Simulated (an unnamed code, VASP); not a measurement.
## One calculation of Te2As, two programs

Contents of POSCAR:

```
Te2As
1.0
    6.5871243169      0.0000000000      0.0000000000
    0.0000000000      6.5871243169      0.0000000000
    0.0000000000      0.0000000000      4.2427733683
Te As
4 2
Direct
    0.3060000000      0.3060000000      0.0000000000
    0.1940000000      0.8060000000      0.5000000000
    0.6940000000      0.6940000000      0.0000000000
    0.8060000000      0.1940000000      0.5000000000
    0.0000000000      0.0000000000      0.0000000000
    0.5000000000      0.5000000000      0.5000000000
```

File INCAR.step1:

```
PREC = Accurate
ENCUT = 550
ISMEAR = 0
SIGMA = 0.1
LREAL = F
LASPH = T
NELM = 120
NBANDS = 26
GGA = PE
ALGO = Normal
EDIFF = 1E-5
LWAVE = T
LCHARG = F
GGA_COMPAT = F
```

The input INCAR.step2:

```
PREC = Accurate
ENCUT = 550
EDIFF = 1E-6
ISMEAR = 0
SIGMA = 0.1
LREAL = F
LASPH = T
NELM = 120
ALGO = Normal
ISIF = 2
LWAVE = F
LCHARG = F
METAGGA = R2SCAN
LMIXTAU = T
NBANDS = 26
ISTART = 1
GGA_COMPAT = F
```

The input KPOINTS:

```
regular mesh
0
Gamma
  4 4 4
```

Input for the unnamed code:

```yaml
crystal:
  lattice:
    - [6.5871243169, 0.0, 0.0]
    - [0.0, 6.5871243169, 0.0]
    - [0.0, 0.0, 4.2427733683]
  atoms:
    - { symbol: Te, position: [0.306, 0.306, 0.0] }
    - { symbol: Te, position: [0.194, 0.806, 0.5] }
    - { symbol: Te, position: [0.694, 0.694, 0.0] }
    - { symbol: Te, position: [0.806, 0.194, 0.5] }
    - { symbol: As, position: [0.0, 0.0, 0.0] }
    - { symbol: As, position: [0.5, 0.5, 0.5] }
basis:
  ecutwfc: 500
kpoints:
  mp_grid: { grid: [4, 4, 4] }
hamiltonian:
  xc: r2scan
scf:
  occupations: { method: gaussian, width: 0.1 }
  lower_state_search: "off"
output:
  forces: true
  stress: true
  eigenvalues: true
```

Alike in both runs: task single point; functional r2SCAN; k mesh 4 × 4 × 4; occupations gaussian, width 0.1 eV; no spin polarisation.

|  | VASP | unnamed code |
| --- | --- | --- |
| version | VASP 6.6.1 | unnamed code |
| potentials or method | VASP PAW PBE potentials, release 64 (Te, As) | scalar-relativistic, plane waves, PAW |
| plane-wave cutoff (eV) | 550 | 500 |
| valence electrons in the cell | 34 | 94 |

```csv
,VASP,unnamed code,unnamed code less VASP
gap on the k mesh at the Fermi level (eV),none,none,-
pressure (GPa),1.6,1.6,+0.02
"traceless stress, the component that is largest in VASP (GPa)",0.56,0.55,-0.013
rms of the force components (eV/Å),0.230,0.227,-0.0026
```

VASP's potentials were made for PBE, not for r2SCAN. Atom by atom the forces differ by 0.003 eV/Å (rms over components). A gap of «none» marks a metal or a gap that the smearing closes. VASP's potentials hold 34 valence electrons a cell and the unnamed code's 94, so a difference there can come from the potentials and not from the codes.

The k mesh is coarse, so the values compare programs but aren't converged. Neither program's run includes spin-orbit coupling.

Cost of the runs:

- unnamed code: 13 s of wall time on 1 thread of an Intel Xeon 6975P-C (Granite Rapids), started by `dft run input.yaml --threads 1 --pin off --max-ram 2560MiB --backend cpu --events-out ev --progress --plain --runs-dir out`.

Each run was timed once on a shared host, so it is rough. A run may also have computed things that aren't shown. The unnamed code was a development build.
